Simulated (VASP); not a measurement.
# HfSi2 (Cmcm) in VASP: notebook, part 2 of 2

VASP 6.6.1.

## 4. Relaxation of shape and atoms at fixed volume, PBE (16.88 Å³/atom)

The input, INCAR:

```
SYSTEM = HfSi2
PREC = Accurate
ENCUT = 500
EDIFF = 1E-7
ISMEAR = 0
SIGMA = 0.1
LREAL = .FALSE.
LASPH = .TRUE.
NELM = 120
ALGO = Normal
ISIF = 4
LWAVE = .FALSE.
LCHARG = .FALSE.
GGA = PE
IBRION = 2
NSW = 50
EDIFFG = -0.01
GGA_COMPAT = .FALSE.
NELMIN = 4
```

The input, KPOINTS:

```
regular mesh
0
G
  10 10 10
  0 0 0
```

The input, POSCAR:

```
HfSi2
1.0
    1.8594990306     -7.3682423587      0.0000000000
    1.8594990306      7.3682423587      0.0000000000
    0.0000000000      0.0000000000      3.6960299409
Hf Si
2 4
Direct
    0.8945372356      0.1054627644      0.2500000000
    0.1054627644      0.8945372356      0.7500000000
    0.5542797321      0.4457202679      0.2500000000
    0.4457202679      0.5542797321      0.7500000000
    0.2502818290      0.7497181710      0.2500000000
    0.7497181710      0.2502818290      0.7500000000
```

Started as:

```console
$ cat potpaw_PBE.64/Hf_pv/POTCAR potpaw_PBE.64/Si/POTCAR > POTCAR
$ mpirun -np 1 vasp_std > vasp.out
```

It took 42 min on 1 thread of Oxide Virtual Turin-like, shared host; peak memory 0.5 GiB.

Results (log left out):

```
Free energy                  : -44.9023 eV
Energy gained by relaxing    : 0.5 meV/atom
Ionic steps                  : 6
Pressure after relaxing      : -3.6 GPa
Largest force after relaxing : 0.009 eV/Å
Band gap on the k mesh       : zero (bands 18 and 19 overlap by 0.84 eV)
```

Forces in eV/Å, atoms in the order of the input:
```
Hf   0.000 -0.005  0.000
Hf   0.000  0.005  0.000
Si   0.000  0.009  0.000
Si   0.000 -0.009  0.000
Si   0.000  0.000  0.000
Si   0.000  0.000  0.000
```

The path:
```csv
step,energy change (eV),largest force (eV/Å),pressure (GPa),volume (Å³)
1,0.0000,0.0748,-3.84,101.28
2,-0.0017,0.0494,-3.74,101.28
3,-0.0023,0.0253,-3.65,101.28
4,-0.0023,0.0215,-3.63,101.28
5,-0.0027,0.0116,-3.60,101.28
6,-0.0028,0.0092,-3.59,101.28
```

Final structure:
```yaml
crystal:
  lattice:
    - [1.85646, -7.40833, 0.00000]
    - [1.85646, 7.40833, 0.00000]
    - [0.00000, 0.00000, 3.68205]
  atoms:
    - { symbol: Hf, position: [0.89382, 0.10618, 0.25000] }
    - { symbol: Hf, position: [0.10618, 0.89382, 0.75000] }
    - { symbol: Si, position: [0.55360, 0.44640, 0.25000] }
    - { symbol: Si, position: [0.44640, 0.55360, 0.75000] }
    - { symbol: Si, position: [0.25038, 0.74962, 0.25000] }
    - { symbol: Si, position: [0.74962, 0.25038, 0.75000] }
```

Levels at points of the mesh, in eV from the Fermi level:
| k point | band 14 | band 15 | band 16 | band 17 | band 18 | band 19 | band 20 | band 21 | band 22 |
| --- | --- | --- | --- | --- | --- | --- | --- | --- | --- |
| (0.00, 0.00, 0.00) | -2.66 | -2.48 | -2.47 | -2.41 | -0.16 | 1.21 | 1.37 | 1.60 | 1.86 |
| (0.50, 0.00, 0.00) | -2.63 | -1.99 | -1.48 | -0.83 | -0.47 | -0.36 | 0.73 | 0.82 | 2.09 |
| (0.50, 0.50, 0.00) | -2.71 | -2.70 | -2.10 | -1.59 | 0.26 | 1.27 | 1.32 | 1.58 | 1.85 |
| (0.00, 0.00, 0.50) | -2.42 | -1.89 | -1.89 | -0.08 | -0.08 | -0.04 | -0.04 | 1.63 | 1.63 |
| (0.50, 0.00, 0.50) | -4.11 | -3.49 | -3.49 | -2.33 | -2.33 | 1.78 | 1.78 | 2.67 | 2.67 |
| (0.50, 0.50, 0.50) | -3.19 | -2.19 | -2.19 | -0.91 | -0.91 | -0.03 | -0.03 | 2.37 | 2.37 |

Caveat: spin-orbit coupling is left out, which moves the levels of the heavy elements.

## 5. Single point, PBE (biaxial strain in the a-b plane: +2.0 %, then relaxed in part)

The input, INCAR:

```
SYSTEM = HfSi2
  PREC = Accurate
  ENCUT = 500
  EDIFF = 1E-6
  ISMEAR = 0
  SIGMA = 0.1
  LREAL = .False.
  LASPH = .True.
  NELM = 120
  ALGO = Normal
  ISIF = 2
  LWAVE = .False.
  LCHARG = .False.
  GGA = PE
  NBANDS = 48
  GGA_COMPAT = .False.
```

The input, KPOINTS:

```
regular mesh
0
Gamma
  10 4 10
  0 0 0
```

The input, POSCAR:

```
HfSi2
1.0
    3.7561856297      0.0000000000      0.0000000000
    0.0000000000     14.8838401124      0.0000000000
    0.0000000000      0.0000000000      3.6139670754
Hf Si
4 8
Direct
    0.0000000000      0.1064574208      0.2500000000
    0.5000000000      0.3935425792      0.7500000000
    0.5000000000      0.6064574208      0.2500000000
    0.0000000000      0.8935425792      0.7500000000
    0.0000000000      0.4459699615      0.2500000000
    0.5000000000      0.0540300385      0.7500000000
    0.5000000000      0.2489004814      0.2500000000
    0.0000000000      0.2510995186      0.7500000000
    0.5000000000      0.9459699615      0.2500000000
    0.0000000000      0.5540300385      0.7500000000
    0.0000000000      0.7489004814      0.2500000000
    0.5000000000      0.7510995186      0.7500000000
```

Started as:

```console
$ cat potpaw_PBE.64/Hf_pv/POTCAR potpaw_PBE.64/Si/POTCAR > POTCAR
$ mpirun -np 1 vasp_std > vasp.out
```

Run time: 19 min. Hardware: 1 thread of Oxide Virtual Turin-like, shared host; peak memory 0.76 GiB.

Results (log left out):

| Quantity | Value |
| --- | --- |
| Free energy | -89.7648 eV |
| Pressure | -2.9 GPa |
| Largest force | 0.018 eV/Å |
| Band gap on the k mesh | zero (bands 36 and 37 overlap by 0.85 eV) |

Forces on the atoms (eV/Å):
```
Hf   0.000 -0.003  0.000
Hf   0.000  0.003  0.000
Hf   0.000 -0.003  0.000
Hf   0.000  0.003  0.000
Si   0.000  0.018  0.000
Si   0.000 -0.018  0.000
Si   0.000  0.000  0.000
Si   0.000  0.000  0.000
Si   0.000  0.018  0.000
Si   0.000 -0.018  0.000
Si   0.000  0.000  0.000
Si   0.000  0.000  0.000
```

Stress tensor (GPa, compression positive):
```
-4.82  0.00  0.00
 0.00 -3.82  0.00
 0.00  0.00 -0.14
```

Levels at points of the mesh, in eV from the Fermi level:
```
           k point  band 34  band 35  band 36  band 37  band 38  band 39
(0.00, 0.00, 0.00)    -1.58    -0.14     0.21     1.22     1.30     1.31
(0.50, 0.00, 0.00)    -0.94    -0.63    -0.63     0.20     0.20     0.95
(0.00, 0.50, 0.00)    -1.78    -0.12    -0.12     1.36     1.36     1.50
(0.50, 0.50, 0.00)    -0.82    -0.28    -0.28    -0.20    -0.20     0.79
(0.00, 0.00, 0.50)    -1.01    -0.23    -0.23    -0.13    -0.13    -0.10
(0.50, 0.00, 0.50)    -2.32    -2.32    -2.32     1.56     1.56     1.56
(0.00, 0.50, 0.50)    -0.66    -0.66    -0.66    -0.14    -0.14    -0.14
(0.50, 0.50, 0.50)    -2.33    -2.33    -2.33     1.70     1.70     1.70
```

Caveat: the cell differs from its parent crystal (biaxial strain in the a-b plane: +2.0 %, then relaxed in part); spin-orbit coupling is left out, which moves the levels of the heavy elements.

## 6. Overview

```csv
task,cell,k mesh,gap on the mesh (eV),pressure (GPa),largest force (eV/Å)
single point,"a = 3.793, b = 15.030, c = 3.593 Å, 12 atoms, atomic positions A",10 × 4 × 10,none,-4.2,0.02
relaxation of shape and atoms at fixed volume,"relaxed from a = 7.110, b = 7.110, c = 3.541 Å, angles 90.0, 90.0, 151.1°, 6 atoms, atomic positions B",10 × 10 × 10,none,21.2,0.01
relaxation of shape and atoms at fixed volume,"relaxed from a = 7.599, b = 7.599, c = 3.696 Å, angles 90.0, 90.0, 151.7°, 6 atoms, atomic positions C",10 × 10 × 10,none,-3.6,0.01
single point,"a = 3.756, b = 14.884, c = 3.614 Å, 12 atoms, atomic positions D",10 × 4 × 10,none,-2.9,0.02
```

Alike in all rows: level PBE; potentials or basis VASP PAW PBE potentials, release 64 (Hf_pv, Si); no spin polarisation; cutoff (eV) 500; smearing gaussian 0.1 eV.

Caveats: spin-orbit coupling is left out, which moves the levels of the heavy elements; the stress differs along the axes, from -7 to -0 GPa (at least some runs).

Absolute energies hang on the potentials; compare differences alone.
